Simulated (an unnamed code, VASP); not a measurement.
## Two plane-wave programs on Si

```
Si
1.0
     0.00000    5.43000    5.43000
     5.43000    0.00000    5.43000
     5.43000    5.43000    0.00000
Si
17
Cartesian
  -0.0018 -0.0040 0.0083
  1.3594 1.3579 1.3266
  2.7210 2.7198 0.0066
  4.0739 4.0733 1.3594
  2.7378 -0.0195 2.6962
  4.1089 1.3584 4.0746
  5.4267 2.7231 2.7135
  6.7889 4.0413 4.0747
  -0.0177 2.7348 2.6974
  1.3596 4.1061 4.0751
  2.7233 5.4255 2.7144
  4.0418 6.7877 4.0751
  2.7376 2.7356 5.4542
  4.0749 4.0719 6.7910
  5.4109 5.4102 5.4545
  6.7889 6.7882 6.8264
  6.7910 6.7879 4.0773
```

Alike in both runs: functional LDA; k mesh 2 × 2 × 2; occupations gaussian, width 0.02 eV; no spin polarisation.

The unnamed code relaxed the structure, and its values are those at the end. VASP's run is a single point on that final structure, the one shown.

|  | VASP | unnamed code |
| --- | --- | --- |
| version | VASP 6.6.1 | unnamed code |
| potentials or method | VASP PAW LDA potentials, release 64 (Si), cutoff 520 eV | scalar-relativistic, plane waves, PAW |
| valence electrons in the cell | 68 | 68 |

```tsv
	VASP	unnamed code	unnamed code less VASP
rms of the force components (eV/Å)	0.007	0.007	-0.0005
```

LDA's correlation is that of Perdew and Zunger in VASP and of Perdew and Wang (1992) in the unnamed code.

The k mesh is coarse, so the values compare programs but aren't converged.

Run times:

- unnamed code: 14 s of wall time on 1 thread of an Arm Neoverse V2, started by `dft run input.yaml --threads 1 --pin off --max-ram 3072MiB --backend cpu --events-out ev --progress --plain --runs-dir out`.

Each run was timed once on a shared host, so it is rough. The unnamed code's time covers its whole relaxation, of 4 steps. The unnamed code was a development build. These times show the scale of the cost.
